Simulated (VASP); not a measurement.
Set up this calculation in VASP 6.6.1, as the native input.

```
Task                   : single point
Functional             : PBE
Potentials or basis    : VASP PAW PBE potentials, release 64 (Lu)
Cutoff                 : 520 eV
k mesh                 : 15 × 15 × 15
Occupations            : fermi-dirac, width 0.05 eV
Spin                   : no spin polarisation
Dipole correction      : no
Further INCAR settings : ALGO = Normal; EDIFF = 1e-06; NBANDS = 18
```

The structure of Lu lies in POSCAR:

```
Lu
1.0
    0.0000000000      2.4039612612      2.4039612612
    2.4039612612      0.0000000000      2.4039612612
    2.4039612612      2.4039612612      0.0000000000
Lu
1
Direct
    0.0000000000      0.0000000000      0.0000000000
```

This isn't the form of Lu at room conditions, which is hcp.

The input as run:

INCAR

```
SYSTEM = Lu
PREC = Accurate ; ENCUT = 520
EDIFF = 1E-6 ; ISMEAR = -1
SIGMA = 0.05 ; LREAL = .FALSE.
LASPH = .TRUE. ; NELM = 80
ALGO = Normal ; ISIF = 2
LWAVE = .FALSE. ; LCHARG = .FALSE.
GGA = PE ; NBANDS = 18
```

KPOINTS

```
regular mesh
0
G
  15 15 15
  0 0 0
```

Potentials or basis: VASP PAW PBE potentials, release 64 (Lu).

Run with:

```console
$ cat potpaw_PBE.64/Lu/POTCAR > POTCAR
$ mpirun -np 1 vasp_std > vasp.out
```

Results of the run:

```
Pressure               : 2.0 GPa
Band gap on the k mesh : zero (an odd number of electrons rules out a gap without spin polarisation)
```

Caveat: spin-orbit coupling is left out, which moves the levels of the heavy elements.

Run time: 37 s on 1 thread of AMD EPYC 9R45 96-Core Processor (Zen 5), with other jobs on the host, peak memory 0.18 GiB.
